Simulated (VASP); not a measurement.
# MgO in VASP: a series of runs

The runs below take MgO through single point, relaxation of the atoms, with PBE.

All numbers are computed with VASP 6.6.1; they aren't measurements. Logs are shortened: lines on timing, memory, paths and dates and some standing lists are left out, and cuts for length are marked.

**1. The cell of the first run**

The cell holds a slab with vacuum, 40 atoms: a = 12.761 Å, b = 4.254 Å, c = 18.381 Å, α = 90.00°, β = 90.00°, γ = 90.00°.

**2. Single point, PBE**

INCAR reads:

```
SYSTEM = MgO
ALGO = Normal
DIPOL = 0.5 0.5 0.221
EDIFF = 1E-7
ENCUT = 520
GGA = PE
IDIPOL = 3
ISIF = 2
ISMEAR = 0
LASPH = .TRUE.
LCHARG = .TRUE.
LDIPOL = .TRUE.
LELF = .TRUE.
LREAL = Auto
LUSENCCL = .FALSE.
LVACPOTAV = .TRUE.
LVHAR = .TRUE.
LWAVE = .FALSE.
NBANDS = 106
NELM = 80
PREC = Accurate
SIGMA = 0.05
```

KPOINTS reads:

```
k-points
0
G
  2 6 1
  0 0 0
```

POSCAR reads:

```
MgO
1.0
   12.7611135581      0.0000000000      0.0000000000
    0.0000000000      4.2537045194      0.0000000000
    0.0000000000      0.0000000000     18.3805567790
Mg O
20 20
Direct
    0.0000000000      0.0000000000      0.0816079740
    0.0008067691      0.5000000000      0.2015574815
    0.1658598976      0.0000000000      0.2015574815
    0.1666666667      0.5000000000      0.0816079740
    0.3333333333      0.0000000000      0.0816079740
    0.3338613239      0.5000000000      0.1966753391
    0.5010651743      0.0000000000      0.1953447896
    0.5000000000      0.5000000000      0.0816079740
    0.6666666667      0.0000000000      0.0816079740
    0.6656014923      0.5000000000      0.1953447896
    0.8328053427      0.0000000000      0.1966753391
    0.8333333333      0.5000000000      0.0816079740
   -0.0172239061      0.0000000000      0.3221371957
    0.1838905728      0.5000000000      0.3221371957
    0.3437860868      0.0000000000      0.3081557494
    0.5028269232      0.5000000000      0.3094843998
    0.6638397434      0.0000000000      0.3094843998
    0.8228805799      0.5000000000      0.3081557494
    0.0104882311      0.5000000000      0.4304911760
    0.1561784355      0.0000000000      0.4304911760
    0.1666666667      0.0000000000      0.0816079740
    0.1663011244      0.5000000000      0.2019263753
    0.0003655423      0.0000000000      0.2019263753
    0.0000000000      0.5000000000      0.0816079740
    0.5000000000      0.0000000000      0.0816079740
    0.5008724289      0.5000000000      0.1950167304
    0.3337986256      0.0000000000      0.1960183205
    0.3333333333      0.5000000000      0.0816079740
    0.8333333333      0.0000000000      0.0816079740
    0.8328680411      0.5000000000      0.1960183205
    0.6657942378      0.0000000000      0.1950167304
    0.6666666667      0.5000000000      0.0816079740
    0.1805742399      0.0000000000      0.3205541650
   -0.0139075732      0.5000000000      0.3205541650
    0.5031141820      0.0000000000      0.3121877480
    0.3434809483      0.5000000000      0.3107986398
    0.8231857183      0.0000000000      0.3107986398
    0.6635524846      0.5000000000      0.3121877480
    0.1647999776      0.5000000000      0.4341538071
    0.0018666891      0.0000000000      0.4341538071
```

Potentials or basis: VASP PAW PBE potentials, release 64 (Mg, O).

On the command line:

```bash
$ cat potpaw_PBE.64/Mg/POTCAR potpaw_PBE.64/O/POTCAR > POTCAR
$ mpirun -np 1 vasp_std > vasp.out
```

OUTCAR:

```text
SYSTEM = MgO
   EDIFF = 1E-7
   ENCUT = 520
   GGA = PE
   ISIF = 2
   ISMEAR = 0
   LASPH = .TRUE.
   LREAL = Auto
   NELM = 80
   PREC = Accurate

 ion  position               nearest neighbor table
   1  0.000  0.000  0.082-  24 2.13  24 2.13  29 2.13  21 2.13  23 2.21  11 3.00  12 3.01   4 3.01
                            12 3.01   4 3.01   3 3.06   2 3.06   2 3.06
   2  0.001  0.500  0.202-  22 2.11  23 2.13  23 2.13  30 2.15  34 2.20  24 2.20   3 2.99   3 2.99
                            18 3.00  11 3.02  11 3.02   4 3.06   1 3.06   1 3.06  12 3.07  13 3.08
   3  0.166  0.000  0.202-  23 2.11  22 2.13  22 2.13  27 2.15  33 2.20  21 2.20   2 2.99   2 2.99
                            15 3.00   6 3.02   6 3.02   1 3.06   4 3.06   4 3.06   5 3.07  14 3.08
   4  0.167  0.500  0.082-  28 2.13  21 2.13  21 2.13  24 2.13  22 2.21   6 3.00   5 3.01   5 3.01
                             1 3.01   1 3.01   2 3.06   3 3.06   3 3.06
   5  0.333  0.000  0.082-  27 2.10  21 2.13  28 2.13  28 2.13  25 2.13   7 2.99   6 3.00   6 3.00
                             4 3.01   4 3.01   8 3.01   8 3.01   3 3.07
   6  0.334  0.500  0.197-  36 2.10  28 2.12  27 2.13  27 2.13  26 2.13  22 2.14  15 2.96  15 2.96
                            16 2.99   8 2.99  14 3.00   5 3.00   5 3.00   4 3.00   7 3.01   7 3.01
   7  0.501  0.000  0.195-  25 2.09  31 2.10  26 2.13  26 2.13  27 2.13  35 2.15  15 2.89  17 2.95
                             9 2.97   8 2.98   8 2.98  16 2.99  16 2.99  10 2.99  10 2.99   5 2.99
   8  0.500  0.500  0.082-  26 2.08  25 2.13  25 2.13  32 2.13  28 2.13  10 2.97   7 2.98   7 2.98
                             6 2.99   5 3.01   9 3.01   9 3.01   5 3.01
   9  0.667  0.000  0.082-  31 2.08  29 2.13  32 2.13  32 2.13  25 2.13   7 2.97  10 2.98  10 2.98
                            11 2.99  12 3.01  12 3.01   8 3.01   8 3.01
  10  0.666  0.500  0.195-  32 2.09  26 2.10  31 2.13  31 2.13  30 2.13  38 2.15  18 2.89  16 2.95
                             8 2.97   9 2.98   9 2.98  17 2.99  17 2.99   7 2.99   7 2.99  12 2.99
  11  0.833  0.000  0.197-  37 2.10  29 2.12  30 2.13  30 2.13  31 2.13  23 2.14  18 2.96  18 2.96
                            17 2.99   9 2.99  13 3.00  12 3.00  12 3.00   1 3.00  10 3.01  10 3.01
  12  0.833  0.500  0.082-  30 2.10  32 2.13  29 2.13  29 2.13  24 2.13  10 2.99  11 3.00  11 3.00
                             9 3.01   9 3.01   1 3.01   1 3.01   2 3.07
  13  0.983  0.000  0.322-  37 2.05  40 2.07  34 2.13  34 2.13  23 2.22  33 2.52  19 2.94  19 2.94
                            18 2.96  18 2.96  20 2.98  11 3.00   2 3.08   2 3.08   3 3.22  14 3.33
  14  0.184  0.500  0.322-  36 2.05  39 2.07  33 2.13  33 2.13  22 2.22  34 2.52  20 2.94  20 2.94
                            15 2.96  15 2.96  19 2.98   6 3.00   3 3.08   3 3.08   2 3.22  13 3.33
  15  0.344  0.000  0.308-  35 2.03  27 2.07  33 2.10  36 2.13  36 2.13   7 2.89  16 2.94  16 2.94
                             6 2.96   6 2.96  14 2.96  14 2.96   3 3.00  20 3.28
  16  0.503  0.500  0.309-  36 2.03  38 2.05  26 2.10  35 2.13  35 2.13  15 2.94  15 2.94  10 2.95
                            17 2.96  17 2.96   7 2.99   7 2.99   6 2.99
  17  0.664  0.000  0.309-  37 2.03  35 2.05  31 2.10  38 2.13  38 2.13  18 2.94  18 2.94   7 2.95
                            16 2.96  16 2.96  10 2.99  10 2.99  11 2.99
  18  0.823  0.500  0.308-  38 2.03  30 2.07  34 2.10  37 2.13  37 2.13  10 2.89  17 2.94  17 2.94
                            11 2.96  11 2.96  13 2.96  13 2.96   2 3.00  19 3.28
  19  0.010  0.500  0.430-  39 1.97  34 2.04  40 2.13  40 2.13  20 2.82  20 2.82  13 2.94  13 2.94
                            14 2.98  18 3.28
  20  0.156  0.000  0.430-  40 1.97  33 2.04  39 2.13  39 2.13  19 2.82  19 2.82  14 2.94  14 2.94
                            13 2.98  15 3.28
  21  0.167  0.000  0.082-   5 2.13   4 2.13   4 2.13   1 2.13   3 2.20
  22  0.166  0.500  0.202-   2 2.11   3 2.13   3 2.13   6 2.14   4 2.21  14 2.22
  23  0.000  0.000  0.202-   3 2.11   2 2.13   2 2.13  11 2.14   1 2.21  13 2.22
[... 33 lines left out ...]
   ISMEAR =     0;   SIGMA  =   0.05  broadening in eV -4-tet -1-fermi 0-gaus
   EFERMI_NEDOS =   21; number of points for ismear=-14 and -15
   IALGO  =     38    algorithm
   IMIX   =      4    mixing-type and parameters
     AMIX     =   0.40;   BMIX     =  1.00
     AMIX_MAG =   1.60;   BMIX_MAG =  1.00
  volume/ion in A,a.u.               =      24.94       168.33
  Fermi-wavevector in a.u.,A,eV,Ry     =   0.889426  1.680772 10.763285  0.791079
  Thomas-Fermi vector in A             =   2.010985
   LORBIT       =      0    0 simple, 1 ext, 2 COOP (PROOUT), +10 PAW based schemes
   GGA     = PE    functional components
   LHFCALC =     F    Hartree Fock is set to
   AEXX    =    0.0000 exact exchange contribution
   IVDW    =     0    specifies the selected vdW correction
   LEPSILON=     F    determine dielectric tensor
   LRPA    =     F    only Hartree local field effects (RPA)
 non-spin polarized calculation
 Gauss-broadening in eV      SIGMA  =   0.05
  energy-cutoff  :      520.00
  volume of cell :      997.73
 maximum number of plane-waves:     26940
 NGX is ok and might be reduce to    96

 dipolmoment           0.000000      0.000000     -0.001073 electrons x Angstroem

 number of electron     159.9999929 magnetization

 dipolmoment           0.000000      0.000000      0.160205 electrons x Angstroem

 Free energy of the ion-electron system (eV)
  ---------------------------------------------------
  ext. energy  EPLUGINS =         0.00000000
  ---------------------------------------------------
  free energy    TOTEN  =      -230.20369774 eV

  energy without entropy =     -230.20369774  energy(sigma->0) =     -230.20369774

 E-fermi :  -1.6658     XC(G=0):  -5.1048

 val. band max:       -1.9032021320   @ k =   0.0000   0.0000   0.0000
 cond. band min:       1.1775432887   @ k =   0.0000   0.0000   0.0000
 fundamental gap:      3.0807454207
 Fermi energy:        -1.6658260906

 k-point     1 :       0.0000    0.0000    0.0000
  band No.  band energies     occupation
      1     -18.7411      2.00000
      2     -18.4497      2.00000
      3     -18.3979      2.00000
      4     -18.1217      2.00000
      5     -17.9354      2.00000
      6     -17.9030      2.00000
[... 749 lines left out ...]
     91       4.6313      0.00000
     92       4.6313      0.00000
 [bands above 92 left out]

------------------------ aborting loop because EDIFF is reached ----------------------------------------

  FORCE on cell =-STRESS in cart. coord.  units (eV):
  Direction    XX          YY          ZZ          XY          YZ          ZX
  --------------------------------------------------------------------------------------
  -------------------------------------------------------------------------------------
  Total      -13.8017036    -27.8213115     -1.1501686      0.0000000      0.0000000      0.0000000
  in kB      -22.1630090    -44.6759325     -1.8469602      0.0000000      0.0000000      0.0000000
  external PRESSURE =     -22.8953006 kB  Pullay stress =       0.0000000 kB

 VOLUME and BASIS-vectors are now :
 -----------------------------------------------------------------------------
  energy-cutoff  :      520.00
  volume of cell :      997.73
      direct lattice vectors                 reciprocal lattice vectors
    12.761113558  0.000000000  0.000000000     0.078363067  0.000000000  0.000000000
     0.000000000  4.253704519  0.000000000     0.000000000  0.235089202  0.000000000
     0.000000000  0.000000000 18.380556779     0.000000000  0.000000000  0.054405316

 POSITION                                       TOTAL-FORCE (eV/Angst)
 -----------------------------------------------------------------------------------
      0.00000      0.00000      1.50000         0.062478      0.000000      0.601858
      0.01030      2.12685      3.70474        -0.005549      0.000000      0.002706
      2.11656      0.00000      3.70474         0.005549      0.000000      0.002706
      2.12685      2.12685      1.50000        -0.062478      0.000000      0.601858
      4.25370      0.00000      1.50000        -0.064028      0.000000      0.442180
      4.26044      2.12685      3.61500         0.005784      0.000000      0.003770
[... 32 lines left out ...]
      2.10303      2.12685      7.97999         0.013485      0.000000      0.000508
      0.02382      0.00000      7.97999        -0.013485      0.000000      0.000508
 -----------------------------------------------------------------------------------
    total drift:                                0.000004      0.000000     -0.059832

  FREE ENERGIE OF THE ION-ELECTRON SYSTEM (eV)
  ---------------------------------------------------
  free  energy   TOTEN  =      -230.2036977352 eV

  energy  without entropy=     -230.2036977352  energy(sigma->0) =     -230.20369774

 vacuum level on the upper side and lower side of the slab         3.395         2.859
```

Wall time 4.5 min (1 × NVIDIA H100 80GB with 1 thread of AMD EPYC 7R13 (Zen 3), shared host); peak memory 1.9 GiB.

Results:

- Free energy: -230.2037 eV
- Largest force: 0.625 eV/Å
- Band gap on the k mesh: 3.08 eV

Forces on the atoms (eV/Å):
```
Mg   0.062  0.000  0.602
Mg  -0.006  0.000  0.003
Mg   0.006  0.000  0.003
Mg  -0.062  0.000  0.602
Mg  -0.064  0.000  0.442
Mg   0.006  0.000  0.004
Mg   0.004  0.000 -0.002
Mg   0.000  0.000  0.330
Mg   0.000  0.000  0.330
Mg  -0.004  0.000 -0.002
Mg  -0.006  0.000  0.004
Mg   0.064  0.000  0.442
Mg  -0.002  0.000 -0.002
Mg   0.002  0.000 -0.002
Mg   0.003  0.000 -0.024
Mg   0.003  0.000 -0.029
Mg  -0.003  0.000 -0.029
Mg  -0.003  0.000 -0.024
Mg   0.018  0.000 -0.018
Mg  -0.018  0.000 -0.018
O   -0.072  0.000 -0.232
O   -0.003  0.000  0.004
O    0.003  0.000  0.004
O    0.072  0.000 -0.232
O   -0.032  0.000 -0.624
O    0.000  0.000  0.002
O   -0.002  0.000 -0.004
O   -0.099  0.000 -0.452
O    0.099  0.000 -0.452
O    0.002  0.000 -0.004
O    0.000  0.000  0.002
O    0.032  0.000 -0.624
O   -0.001  0.000 -0.011
O    0.001  0.000 -0.011
O    0.002  0.000  0.009
O    0.000  0.000  0.003
O    0.000  0.000  0.003
O   -0.002  0.000  0.009
O    0.013  0.000  0.001
O   -0.013  0.000  0.001
```

**3. Relaxation of the atoms, PBE**

INCAR reads:

```
SYSTEM = MgO
ALGO     = Normal         ! electronic algorithm
DIPOL    = 0.5 0.5 0.220
EDIFF    = 1E-7           ! SCF threshold, eV
EDIFFG   = -0.02          ! ionic threshold
ENCUT    = 520            ! plane-wave cutoff, eV
GGA      = PE             ! functional
IBRION   = 2              ! ionic algorithm
IDIPOL   = 3            
ISIF     = 2              ! what is computed and relaxed
ISMEAR   = 0              ! smearing method
LASPH    = .True.         ! aspherical terms in the spheres
LCHARG   = .False.        ! write CHGCAR
LDIPOL   = .True.       
LREAL    = Auto         
LUSENCCL = .False.      
LWAVE    = .False.        ! write WAVECAR
NELM     = 60             ! most SCF steps
NSW      = 65             ! ionic steps
PREC     = Accurate       ! precision mode
SIGMA    = 0.05           ! smearing width, eV
```

KPOINTS reads:

```
k-points
0
Gamma
  2 6 1
  0 0 0
```

POSCAR reads:

```
MgO
1.0
   12.7611135581      0.0000000000      0.0000000000
    0.0000000000      4.2537045194      0.0000000000
    0.0000000000      0.0000000000     18.3805567790
Mg O
20 20
Selective dynamics
Direct
    0.0000000000      0.0000000000      0.0816079740  F F F
    0.0000000000      0.5000000000      0.1973200433  T T T
    0.1666666667      0.0000000000      0.1973200433  T T T
    0.1666666667      0.5000000000      0.0816079740  F F F
    0.3333333333      0.0000000000      0.0816079740  F F F
    0.3333333333      0.5000000000      0.1973200433  T T T
    0.5000000000      0.0000000000      0.1973200433  T T T
    0.5000000000      0.5000000000      0.0816079740  F F F
    0.6666666667      0.0000000000      0.0816079740  F F F
    0.6666666667      0.5000000000      0.1973200433  T T T
    0.8333333333      0.0000000000      0.1973200433  T T T
    0.8333333333      0.5000000000      0.0816079740  F F F
    0.0000000000      0.0000000000      0.3130321126  T T T
    0.1666666667      0.5000000000      0.3130321126  T T T
    0.3333333333      0.0000000000      0.3130321126  T T T
    0.5000000000      0.5000000000      0.3130321126  T T T
    0.6666666667      0.0000000000      0.3130321126  T T T
    0.8333333333      0.5000000000      0.3130321126  T T T
    0.0000000000      0.5000000000      0.4287441819  T T T
    0.1666666667      0.0000000000      0.4287441819  T T T
    0.1666666667      0.0000000000      0.0816079740  F F F
    0.1666666667      0.5000000000      0.1973200433  T T T
    0.0000000000      0.0000000000      0.1973200433  T T T
    0.0000000000      0.5000000000      0.0816079740  F F F
    0.5000000000      0.0000000000      0.0816079740  F F F
    0.5000000000      0.5000000000      0.1973200433  T T T
    0.3333333333      0.0000000000      0.1973200433  T T T
    0.3333333333      0.5000000000      0.0816079740  F F F
    0.8333333333      0.0000000000      0.0816079740  F F F
    0.8333333333      0.5000000000      0.1973200433  T T T
    0.6666666667      0.0000000000      0.1973200433  T T T
    0.6666666667      0.5000000000      0.0816079740  F F F
    0.1666666667      0.0000000000      0.3130321126  T T T
    0.0000000000      0.5000000000      0.3130321126  T T T
    0.5000000000      0.0000000000      0.3130321126  T T T
    0.3333333333      0.5000000000      0.3130321126  T T T
    0.8333333333      0.0000000000      0.3130321126  T T T
    0.6666666667      0.5000000000      0.3130321126  T T T
    0.1666666667      0.5000000000      0.4287441819  T T T
    0.0000000000      0.0000000000      0.4287441819  T T T
```

Potentials or basis: VASP PAW PBE potentials, release 64 (Mg, O).

On the command line:

```bash
$ cat potpaw_PBE.64/Mg/POTCAR potpaw_PBE.64/O/POTCAR > POTCAR
$ mpirun -np 1 vasp_std > vasp.out
```

It took 55 min on 1 × NVIDIA H100 80GB with 1 thread of AMD EPYC 7R13 (Zen 3), shared host; peak memory 1.9 GiB.

Results (log left out):

| Quantity | Value |
| --- | --- |
| Free energy | -230.2042 eV |
| Energy gained by relaxing | 20.0 meV/atom |
| Ionic steps | 20 |
| Band gap on the k mesh | 3.09 eV |

The path:
| step | energy change (eV) | largest force on free atoms (eV/Å) | pressure (GPa) |
| --- | --- | --- | --- |
| 1 | 0.0000 | 1.6702 | -2.86 |
| 2 | -0.4490 | 0.8086 | -2.65 |
| 3 | -0.5689 | 0.4950 | -2.39 |
| 4 | -0.6542 | 0.3438 | -2.35 |
| 5 | -0.6760 | 0.3913 | -2.30 |
| 6 | -0.7385 | 0.1872 | -2.30 |
| 7 | -0.7516 | 0.2400 | -2.29 |
| 8 | -0.7747 | 0.1369 | -2.25 |
| 9 | -0.7822 | 0.1329 | -2.20 |
| 10 | -0.7918 | 0.0921 | -2.15 |
| 11 | -0.7921 | 0.1086 | -2.14 |
| 12 | -0.7967 | 0.0526 | -2.12 |
| 13 | -0.7968 | 0.0571 | -2.12 |
| 14 | -0.7985 | 0.0391 | -2.13 |
| 15 | -0.7986 | 0.0372 | -2.14 |
| 16 | -0.7992 | 0.0290 | -2.14 |
| 17 | -0.7992 | 0.0357 | -2.14 |
| 18 | -0.7996 | 0.0207 | -2.15 |
| 19 | -0.7996 | 0.0207 | -2.15 |
| 20 | -0.7998 | 0.0181 | -2.16 |

Final structure:
```xyz
40
Lattice="12.7611 0.0000 0.0000 0.0000 4.2537 0.0000 0.0000 0.0000 18.3806" Properties=species:S:1:pos:R:3 pbc="T T T"
Mg    0.0000    0.0000    1.5000
Mg    0.0094    2.1269    3.6982
Mg    2.1174    0.0000    3.6982
Mg    2.1269    2.1269    1.5000
Mg    4.2537    0.0000    1.5000
Mg    4.2622    2.1269    3.6091
Mg    6.3943    0.0000    3.5850
Mg    6.3806    2.1269    1.5000
Mg    8.5074    0.0000    1.5000
Mg    8.4937    2.1269    3.5850
Mg   10.6257    0.0000    3.6091
Mg   10.6343    2.1269    1.5000
Mg   12.5367    0.0000    5.9032
Mg    2.3513    2.1269    5.9032
Mg    4.3900    0.0000    5.6547
Mg    6.4184    2.1269    5.6781
Mg    8.4696    0.0000    5.6781
Mg   10.4979    2.1269    5.6547
Mg    0.1367    2.1269    7.8891
Mg    1.9901    0.0000    7.8891
O     2.1269    0.0000    1.5000
O     2.1237    2.1269    3.7044
O     0.0031    0.0000    3.7044
O     0.0000    2.1269    1.5000
O     6.3806    0.0000    1.5000
O     6.3920    2.1269    3.5791
O     4.2610    0.0000    3.5975
O     4.2537    2.1269    1.5000
O    10.6343    0.0000    1.5000
O    10.6269    2.1269    3.5975
O     8.4959    0.0000    3.5791
O     8.5074    2.1269    1.5000
O     2.3065    0.0000    5.8726
O    12.5815    2.1269    5.8726
O     6.4214    0.0000    5.7291
O     4.3862    2.1269    5.7042
O    10.5018    0.0000    5.7042
O     8.4666    2.1269    5.7291
O     2.1043    2.1269    7.9580
O     0.0226    0.0000    7.9580
```

Levels at points of the mesh, in eV from the valence-band top:
```
           k point  band 78  band 79  band 80  band 81  band 82  band 83
(0.00, 0.00, 0.00)    -0.15    -0.08     0.00     3.09     3.53     4.28
(0.50, 0.00, 0.00)    -0.23    -0.17    -0.03     3.38     3.55     3.67
(0.00, 0.50, 0.00)    -0.28    -0.15    -0.15     5.05     5.05     5.29
(0.50, 0.50, 0.00)    -0.30    -0.15    -0.15     5.06     5.06     5.44
```
